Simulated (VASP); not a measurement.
Crystal: Fe.

```
CELL_PARAMETERS angstrom
0.00000 2.31290 2.31290
2.31290 0.00000 2.31290
2.31290 2.31290 0.00000
ATOMIC_POSITIONS crystal
Fe 0.12500 0.12500 0.12500
Fe 0.87500 0.87500 0.87500
```

This cell differs from its parent crystal: volume scaled by 0.92.

Base run:

* Program: VASP 6.6.1
* Functional: LDA
* Potentials or basis: VASP PAW LDA potentials, release 64 (Fe)
* Cutoff: 520 eV
* k mesh: 13 × 13 × 13
* Occupations: fermi-dirac, width 0.1 eV
* Spin: no spin polarisation

Its results: band gap on the k mesh zero (band 8 reaches 5.30 eV, above the bottom of band 9 at 4.33 eV); pressure 15.3 GPa.

Q: The run is repeated on the same cell with these changes: potentials or basis from VASP PAW LDA potentials, release 64 (Fe) to VASP PAW LDA potentials, release 64 (Fe_sv); cutoff from 520 eV to 600 eV; further incar settings from ALGO = Normal; EDIFF = 1e-06; NBANDS = 15 to ALGO = Normal; EDIFF = 1e-06; NBANDS = 23; valence electrons from 16 to 32. What comes out?

A: Band gap on the k mesh zero (band 16 reaches 10.82 eV, above the bottom of band 17 at 9.86 eV); pressure 16.2 GPa.

Caveats: the run has no spin polarisation.

Of two timed runs behind this (LDA single point; inputs of 2 atoms), the shorter took 7.3 s of wall time and the longer 23 s, on one MPI rank of Intel Xeon 6975P-C (Granite Rapids) or Intel Xeon Platinum 8559C (Emerald Rapids). Launch command: `mpirun -np 1 vasp_std > vasp.out`. The hosts were shared, so the times are rough.
